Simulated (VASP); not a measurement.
# Rh (P6_3/mmc) in VASP: further runs

Runs on Rh. Level: LDA. Tasks: relaxation of cell and atoms, single point.

All numbers are computed with VASP 6.6.1; they aren't measurements. Logs are shortened: lines on timing, memory, paths and dates and some standing lists are left out, and cuts for length are marked.

### 1 The cell of the first run

The structure is hexagonal, space group P6_3/mmc (No. 194). Conventional cell: a = 2.731 Å, b = 2.731 Å, c = 4.428 Å, α = 90.00°, β = 90.00°, γ = 120.00°. Rh (site symmetry -6m2) has 12 Rh at 2.72 to 2.73 Å within 3.6 Å.

This isn't the form of Rh at room conditions, which is fcc.

### 2 Relaxation of cell and atoms, LDA

Contents of INCAR:

```
SYSTEM = Rh
PREC = Accurate
ENCUT = 600
EDIFF = 1E-6
ISMEAR = 0
SIGMA = 0.1
LREAL = .False.
LASPH = .True.
NELM = 100
ALGO = Normal
ISIF = 3
LWAVE = .False.
LCHARG = .False.
IBRION = 2
NSW = 100
EDIFFG = -0.05
```

Contents of KPOINTS:

```
regular mesh
0
Gamma
  12 12 4
  0 0 0
```

Contents of POSCAR:

```
Rh
1.0
    2.7309790422      0.0000000000      0.0000000000
   -1.3654895211      2.3650972278      0.0000000000
    0.0000000000      0.0000000000      4.4284890000
Rh
2
Direct
    0.6666666700      0.3333333300      0.7500000000
    0.3333333300      0.6666666700      0.2500000000
```

Potentials or basis: VASP PAW LDA potentials, release 64 (Rh_pv).

Launch:

```bash
> cat potpaw_LDA.64/Rh_pv/POTCAR > POTCAR
> mpirun -np 1 vasp_std > vasp.out
```

OUTCAR:

```text
SYSTEM = Rh
   PREC = Accurate
   ENCUT = 600
   EDIFF = 1E-6
   ISMEAR = 0
   LREAL = .False.
   LASPH = .True.
   NELM = 100
   ISIF = 3
   IBRION = 2
   NSW = 100
   EDIFFG = -0.05

 ion  position               nearest neighbor table
   1  0.667  0.333  0.750-   2 2.72   2 2.72   2 2.72   2 2.72   2 2.72   2 2.72
   2  0.333  0.667  0.250-   1 2.72   1 2.72   1 2.72   1 2.72   1 2.72   1 2.72

  LATTYP: Found a hexagonal cell.
 ALAT       =     2.7309790422
 C/A-ratio  =     1.6215756077

  Lattice vectors:

 A1 = (   2.7309790422,   0.0000000000,   0.0000000000)
 A2 = (  -1.3654895211,   2.3650972278,   0.0000000000)
 A3 = (   0.0000000000,   0.0000000000,   4.4284890000)

Analysis of symmetry for initial positions (statically):
=====================================================================
 Subroutine PRICEL returns:
 Original cell was already a primitive cell.

 Routine SETGRP: Setting up the symmetry group for a
 hexagonal supercell.

 Subroutine GETGRP returns: Found 24 space group operations
 (whereof 12 operations were pure point group operations)
 out of a pool of 24 trial point group operations.

The static configuration has the point symmetry D_3d.
 The point group associated with its full space group is D_6h.

Analysis of symmetry for dynamics (positions and initial velocities):
=====================================================================
 Subroutine PRICEL returns:
 Original cell was already a primitive cell.

 Routine SETGRP: Setting up the symmetry group for a
 hexagonal supercell.

 Subroutine GETGRP returns: Found 24 space group operations
 (whereof 12 operations were pure point group operations)
 out of a pool of 24 trial point group operations.

The dynamic configuration has the point symmetry D_3d.
 The point group associated with its full space group is D_6h.

 Subroutine INISYM returns: Found 24 space group operations
 (whereof 12 operations are pure point group operations),
 and found     1 'primitive' translations

----------------------------------------------------------------------------------------

                                     Primitive cell

  volume of cell :      28.6037

  direct lattice vectors                    reciprocal lattice vectors
     2.730979042  0.000000000  0.000000000     0.366169049  0.211407799  0.000000000
    -1.365489521  2.365097228  0.000000000     0.000000000  0.422815599  0.000000000
     0.000000000  0.000000000  4.428489000     0.000000000  0.000000000  0.225810655

  length of vectors
     2.730979042  2.730979042  4.428489000     0.422815599  0.422815599  0.225810655

  position of ions in fractional coordinates (direct lattice)
     0.666666670  0.333333330  0.750000000
     0.333333330  0.666666670  0.250000000

  ion indices of the primitive-cell ions
   primitive index   ion index
                 1           1
                 2           2

----------------------------------------------------------------------------------------

 KPOINTS: regular mesh

Automatic generation of k-mesh.
 Grid dimensions read from file:
 generate k-points for:   12   12    4

 Generating k-lattice:

  Cartesian coordinates                     Fractional coordinates (reciprocal lattice)
     0.030514087  0.017617317  0.000000000     0.083333333  0.000000000  0.000000000
     0.000000000  0.035234633  0.000000000     0.000000000  0.083333333  0.000000000
     0.000000000  0.000000000  0.056452664     0.000000000  0.000000000  0.250000000

  Length of vectors
     0.035234633  0.035234633  0.056452664

  Shift w.r.t. Gamma in fractional coordinates (k-lattice)
     0.000000000  0.000000000  0.000000000

 Subroutine IBZKPT returns following result:
 ===========================================

 Found     57 irreducible k-points:

 Following reciprocal coordinates:
            Coordinates               Weight
  0.000000  0.000000  0.000000      1.000000
  0.083333 -0.000000  0.000000      6.000000
  0.166667  0.000000  0.000000      6.000000
  0.250000  0.000000  0.000000      6.000000
  0.333333  0.000000  0.000000      6.000000
  0.416667  0.000000  0.000000      6.000000
[... 16 lines left out ...]
  0.250000  0.000000  0.250000     12.000000
  0.333333  0.000000  0.250000     12.000000
 [... further k-points ...]
   k-points           NKPTS =     57   k-points in BZ     NKDIM =     57   number of bands    NBANDS=     19
   number of dos      NEDOS =    301   number of ions     NIONS =      2
   total plane-waves  NPLWV =  20736
   dimension x,y,z NGX =    24 NGY =   24 NGZ =   36
   dimension x,y,z NGXF=    48 NGYF=   48 NGZF=   72
   ions per type =               2
   NGX,Y,Z   is equivalent  to a cutoff of  14.61, 14.61, 13.51 a.u.
   NGXF,Y,Z  is equivalent  to a cutoff of  29.22, 29.22, 27.03 a.u.
 SYSTEM =  Rh
   PREC   = accura    normal or accurate (medium, high low for compatibility)
   ISTART =      0    job   : 0-new  1-cont  2-samecut
   ICHARG =      2    charge: 1-file 2-atom 10-const
   ISPIN  =      1    spin polarized calculation?
   LNONCOLLINEAR =      F non collinear calculations
   LSORBIT =      F    spin-orbit coupling
   LASPH  =      T    aspherical Exc in radial PAW
   ENCUT  =  600.0 eV  44.10 Ry    6.64 a.u.   5.45  5.45  8.84*2*pi/ulx,y,z
   NELM   =    100;   NELMIN=  2; NELMDL= -5     # of ELM steps
   EDIFF  = 0.1E-05   stopping-criterion for ELM
   LREAL  =      F    real-space projection
   EDIFFG = -.5E-01   stopping-criterion for IOM
   NSW    =    100    number of steps for IOM
   IBRION =      2    ionic relax: 0-MD 1-quasi-New 2-CG
   NFREE  =      1    steps in history (QN), initial steepest desc. (CG)
   ISIF   =      3    stress and relaxation
   ISYM   =      2    0-nonsym 1-usesym 2-fastsym
   POTIM  = 0.5000    time-step for ionic-motion
   TEBEG  =    0.0;   TEEND  =   0.0 temperature during run
   PSTRESS=    0.0 pullay stress
   NELECT =      30.0000    total number of electrons
   NUPDOWN=      -1.0000    fix difference up-down
   EMIN   =  10.00;   EMAX   =-10.00  energy-range for DOS
   EFERMI =   0.00;   METHOD = LEGACY
   ISMEAR =     0;   SIGMA  =   0.10  broadening in eV -4-tet -1-fermi 0-gaus
   EFERMI_NEDOS =   21; number of points for ismear=-14 and -15
   IALGO  =     38    algorithm
   IMIX   =      4    mixing-type and parameters
     AMIX     =   0.40;   BMIX     =  1.00
     AMIX_MAG =   1.60;   BMIX_MAG =  1.00
  volume/ion in A,a.u.               =      14.30        96.51
  Fermi-wavevector in a.u.,A,eV,Ry     =   1.663314  3.143208 37.642066  2.766614
  Thomas-Fermi vector in A             =   2.750053
   LORBIT       =      0    0 simple, 1 ext, 2 COOP (PROOUT), +10 PAW based schemes
   GGA     = CA    functional components
   LHFCALC =     F    Hartree Fock is set to
   AEXX    =    0.0000 exact exchange contribution
   IVDW    =     0    specifies the selected vdW correction
   LEPSILON=     F    determine dielectric tensor
   LRPA    =     F    only Hartree local field effects (RPA)
 conjugate gradient relaxation of ions
 non-spin polarized calculation
 Gauss-broadening in eV      SIGMA  =   0.10
  energy-cutoff  :      600.00
  volume of cell :       28.60
 maximum number of plane-waves:       989
 NGX is ok and might be reduce to    24

--------------------------------------- Ionic step        1  -------------------------------------------

 number of electron      29.9999999 magnetization

 Free energy of the ion-electron system (eV)
  ---------------------------------------------------
  ext. energy  EPLUGINS =         0.00000000
  ---------------------------------------------------
  free energy    TOTEN  =       -17.20237318 eV

  energy without entropy =      -17.19162208  energy(sigma->0) =      -17.19699763

------------------------ aborting loop because EDIFF is reached ----------------------------------------

  FORCE on cell =-STRESS in cart. coord.  units (eV):
  Direction    XX          YY          ZZ          XY          YZ          ZX
  --------------------------------------------------------------------------------------
  -------------------------------------------------------------------------------------
  Total       -3.3868206     -3.3868206     -3.5942840      0.0000000      0.0000000      0.0000000
  in kB     -189.7054644   -189.7054644   -201.3260799      0.0000000      0.0000000      0.0000000
  external PRESSURE =    -193.5790029 kB  Pullay stress =       0.0000000 kB
[... 129 lines left out ...]
  energy  without entropy=      -17.3255599449  energy(sigma->0) =      -17.33028462

--------------------------------------- Ionic step        5  -------------------------------------------

 number of electron      30.0000001 magnetization

 Free energy of the ion-electron system (eV)
  ---------------------------------------------------
  ext. energy  EPLUGINS =         0.00000000
  ---------------------------------------------------
  free energy    TOTEN  =       -17.33505685 eV

  energy without entropy =      -17.32563179  energy(sigma->0) =      -17.33034432

 E-fermi :  12.4332     XC(G=0): -14.5717

 val. band max:       12.4214962729   @ k =   0.5000   0.0000   0.2500
 cond. band min:      12.4460201979   @ k =   0.2500   0.1667   0.0000
 fundamental gap:      0.0245239250
 Fermi energy:        12.4331688107

 k-point     1 :       0.0000    0.0000    0.0000
  band No.  band energies     occupation
      1     -34.7111      2.00000
      2     -33.9726      2.00000
      3     -33.9726      2.00000
      4     -33.8537      2.00000
      5     -33.8518      2.00000
      6     -33.8518      2.00000
[... 11 lines left out ...]
     18      13.0970      0.00000
     19      21.3664      0.00000
[... 489 lines left out ...]
      3     -34.2592      2.00000
      4     -34.0898      2.00000
      5     -33.9868      2.00000
      6     -33.9597      2.00000
[... 11 lines left out ...]
     18      17.0371      0.00000
     19      23.9234      0.00000

 [... further k-points ...]

------------------------ aborting loop because EDIFF is reached ----------------------------------------

  FORCE on cell =-STRESS in cart. coord.  units (eV):
  Direction    XX          YY          ZZ          XY          YZ          ZX
  --------------------------------------------------------------------------------------
  -------------------------------------------------------------------------------------
  Total        0.0304336      0.0304336     -0.0389393     -0.0000000      0.0000000      0.0000000
  in kB        1.8355433      1.8355433     -2.3485488     -0.0000000      0.0000000      0.0000000
  external PRESSURE =       0.4408459 kB  Pullay stress =       0.0000000 kB
[... 17 lines left out ...]
  FREE ENERGIE OF THE ION-ELECTRON SYSTEM (eV)
  ---------------------------------------------------
  free  energy   TOTEN  =       -17.3350568542 eV

  energy  without entropy=      -17.3256317875  energy(sigma->0) =      -17.33034432

 reached required accuracy - stopping structural energy minimisation
```

Wall time 30 s (1 thread of Intel Xeon 6975P-C (Granite Rapids), shared host); peak memory 0.16 GiB.

Results:

- Free energy: -17.3351 eV
- Relaxed volume: 13.28 Å³/atom
- Relaxed cell: a = 2.666 Å, b = 2.666 Å, c = 4.316 Å, α = 90.00°, β = 90.00°, γ = 120.00°
- Space group after relaxing (to 0.1 Å): P6_3/mmc (No. 194)
- Energy gained by relaxing: 66.3 meV/atom
- Ionic steps: 5
- Pressure after relaxing: 0.0 GPa
- Band gap on the k mesh: zero (bands 15 and 16 overlap by 2.58 eV)

The path:
```csv
step,energy change (eV),largest force (eV/Å),pressure (GPa),volume (Å³)
1,0.0000,0.0000,-19.36,28.60
2,0.9828,0.0000,94.84,22.03
3,-0.1320,0.0000,-1.60,26.70
4,-0.1326,0.0000,-0.44,26.60
5,-0.1327,0.0000,0.04,26.56
```

Final structure:
```
CELL_PARAMETERS angstrom
2.66580 0.00000 0.00000
-1.33290 2.30865 0.00000
0.00000 0.00000 4.31632
ATOMIC_POSITIONS crystal
Rh 0.66667 0.33333 0.75000
Rh 0.33333 0.66667 0.25000
```

### 3 Single point, LDA (13.05 Å³/atom)

This run uses another cell than the first one, of 13.05 Å³/atom.

Contents of INCAR:

```
PREC     = Accurate       # precision mode
ENCUT    = 520            # plane-wave cutoff, eV
EDIFF    = 1E-6           # SCF threshold, eV
ISMEAR   = -1             # smearing method
SIGMA    = 0.15           # smearing width, eV
LREAL    = F              # projectors in reciprocal space
LASPH    = T              # aspherical terms in the spheres
NELM     = 60             # most SCF steps
ALGO     = Normal         # electronic algorithm
ISIF     = 2              # what is computed and relaxed
LWAVE    = F              # write WAVECAR
LCHARG   = T              # write CHGCAR
LELF     = T              # ELF
LVHAR    = T            
NBANDS   = 22             # bands
```

Contents of KPOINTS:

```
regular mesh
0
Gamma
  18 18 10
```

Contents of POSCAR:

```
Rh
1.0
    2.6537800239      0.0000000000      0.0000000000
   -1.3268900120      2.2982409168      0.0000000000
    0.0000000000      0.0000000000      4.2793020978
Rh
2
Direct
    0.6666666667      0.3333333333      0.7500000000
    0.3333333333      0.6666666667      0.2500000000
```

Potentials or basis: VASP PAW LDA potentials, release 64 (Rh_pv).

Launch:

```bash
> cat potpaw_LDA.64/Rh_pv/POTCAR > POTCAR
> mpirun -np 1 vasp_std > vasp.out
```

It took 32 s on 1 thread of Intel Xeon 6975P-C (Granite Rapids), shared host; peak memory 0.21 GiB.

The run converged. Its results:

```
Free energy            : -17.3854 eV
Pressure               : 7.5 GPa
Band gap on the k mesh : zero (bands 15 and 16 overlap by 2.67 eV)
```

Levels at points of the mesh, in eV from the Fermi level:
```tsv
k point	band 13	band 14	band 15	band 16	band 17	band 18
(0.00, 0.00, 0.00)	-2.73	-2.09	-2.09	0.17	0.17	0.68
(0.50, 0.00, 0.00)	-2.36	0.48	0.74	0.83	3.21	5.41
(0.00, 0.00, 0.50)	-3.43	-3.43	-0.45	-0.45	-0.45	-0.45
(0.50, 0.00, 0.50)	-0.35	-0.35	0.69	0.69	2.75	2.75
```

Caveat: the cell stands under pressure.

The gap in the log of VASP goes by the Fermi energy; the results here count the filled bands.